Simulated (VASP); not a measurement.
## Ba: single point with r2SCAN

Ba:

```
CELL_PARAMETERS angstrom
0.00000 3.23267 3.24883
3.23267 0.00000 3.24883
3.23267 3.23267 0.00000
ATOMIC_POSITIONS crystal
Ba 0.00000 0.00000 0.00000
```

This isn't the form of Ba at room conditions, which is bcc.

* Program: VASP 6.6.1
* Task: single point
* Functional: r2SCAN
* Potentials or basis: VASP PAW PBE potentials, release 64 (Ba_sv)
* Cutoff: 520 eV
* k mesh: 9 × 9 × 9
* Occupations: fermi-dirac, width 0.05 eV
* Spin: no spin polarisation
* Dipole correction: no
* Further INCAR settings: ALGO = Normal; EDIFF = 1e-06; NBANDS = 11

The pressure is -0.1 GPa. The band gap on the k mesh is zero (bands 5 and 6 overlap by 0.11 eV).

Levels at points of the mesh, in eV from the Fermi level:
| k point | band 2 | band 3 | band 4 | band 5 | band 6 | band 7 | band 8 | band 9 |
| --- | --- | --- | --- | --- | --- | --- | --- | --- |
| (0.00, 0.00, 0.00) | -14.73 | -14.73 | -14.73 | -2.97 | 1.87 | 1.89 | 1.89 | 3.35 |

Wall time 2.2 min on 1 thread of Intel(R) Xeon(R) Platinum 8488C (Sapphire Rapids) (shared host), peak memory 0.24 GiB.

Caveat: the PAW data sets were made with another functional, which shifts forces and pressure a little; spin-orbit coupling is left out, which moves the levels of the heavy elements.
